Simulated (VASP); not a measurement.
Here is a VASP 6.6.1 calculation.

File INCAR:

```
PREC = Accurate ; ENCUT = 520
EDIFF = 1E-7 ; ISMEAR = -1
SIGMA = 0.03 ; LREAL = F
LASPH = T ; NELM = 100
ALGO = Normal ; ISIF = 2
LWAVE = F ; LCHARG = F
NBANDS = 17
```

File KPOINTS:

```
Automatic mesh
0
Gamma
  13 13 13
```

File POSCAR:

```
ZrOs
1.0
    3.2630000000      0.0326300000      0.0326300000
    0.0326300000      3.2630000000      0.0326300000
    0.0326300000      0.0326300000      3.2630000000
Zr Os
1 1
Direct
    0.5000000000      0.5000000000      0.5000000000
    0.0000000000      0.0000000000      0.0000000000
```

Potentials or basis: VASP PAW LDA potentials, release 64 (Zr_sv, Os).

Run with:

```console
$ cat potpaw_LDA.64/Zr_sv/POTCAR potpaw_LDA.64/Os/POTCAR > POTCAR
$ mpirun -np 1 vasp_std > vasp.out
```

Q: What does it give for the pressure?

A: -6.9 GPa.

Q: Predict the band gap on the k mesh.

A: Zero (bands 10 and 11 overlap by 1.05 eV).

Stress tensor (GPa, compression positive):
```
-6.94 -1.57 -1.57
-1.57 -6.94 -1.57
-1.57 -1.57 -6.94
```

Caveat: the cell differs from its parent crystal (equal xy, yz and zx shear strains of +2 %); the cell stands under tension; spin-orbit coupling is left out, which moves the levels of the heavy elements.

Timing: the LDA single point behind this (2 atoms in its input) took 56 s of wall time on one MPI rank of Intel Xeon 8481C. The host was shared, so the time is rough.
